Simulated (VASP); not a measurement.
Wanted: the native input for a VASP 6.6.1 run.

```
Task                   : relaxation of cell and atoms
Functional             : PBE
Potentials or basis    : VASP PAW PBE potentials, release 64 (Cd, Bi_d, O)
Cutoff                 : 600 eV
k mesh                 : 10 × 10 × 10
Occupations            : gaussian, width 0.1 eV
Spin                   : no spin polarisation
Dipole correction      : no
Further INCAR settings : ALGO = Normal; EDIFF = 1e-07; IBRION = 2; EDIFFG = -0.01; NSW = 100; ISIF = 3
```

The structure of CdBiO4 lies in POSCAR:

```
CdBiO4
1.0
    0.0000000000      3.3577520494      3.3577520494
    3.3577520494      0.0000000000      3.3577520494
    3.3577520494      3.3577520494      0.0000000000
Cd Bi O
1 1 4
Direct
    0.0000000000      0.0000000000      0.0000000000
    0.7500000000      0.7500000000      0.7500000000
    0.3743964701      0.3743964701      0.3743964701
    0.3743964701      0.8768105896      0.3743964701
    0.8768105896      0.3743964701      0.3743964701
    0.3743964701      0.3743964701      0.8768105896
```

The cell was generated, and may not be a known phase.

One way to write it, as run:

INCAR

```
PREC = Accurate
ENCUT = 600
EDIFF = 1E-7
ISMEAR = 0
SIGMA = 0.1
LREAL = False
LASPH = True
NELM = 60
ALGO = Normal
ISIF = 3
LWAVE = False
LCHARG = False
GGA = PE
IBRION = 2
NSW = 100
EDIFFG = -0.01
```

KPOINTS

```
regular mesh
0
Gamma
  10 10 10
```

Potentials or basis: VASP PAW PBE potentials, release 64 (Cd, Bi_d, O).

Command:

```sh
$ cat potpaw_PBE.64/Cd/POTCAR potpaw_PBE.64/Bi_d/POTCAR potpaw_PBE.64/O/POTCAR > POTCAR
$ mpirun -np 1 vasp_std > vasp.out
```

It gave:

| Quantity | Value |
| --- | --- |
| Relaxed volume | 12.64 Å³/atom |
| Relaxed cell | a = 4.751 Å, b = 4.751 Å, c = 4.751 Å, α = 60.00°, β = 60.00°, γ = 60.00° |
| Space group after relaxing (to 0.1 Å) | F-43m (No. 216) |
| Energy gained by relaxing | 0.1 meV/atom |
| Ionic steps | 3 |
| Pressure after relaxing | -0.1 GPa |
| Largest force after relaxing | 0.004 eV/Å |
| Band gap on the k mesh | zero (an odd number of electrons rules out a gap without spin polarisation) |

Caveat: spin-orbit coupling is left out, which moves the levels of the heavy elements; an odd number of electrons without spin polarisation forces a metal; a magnetic or distorted state may lie lower.

It took 4.3 min on 1 thread of Intel Xeon 8481C (shared host), peak memory 0.34 GiB.
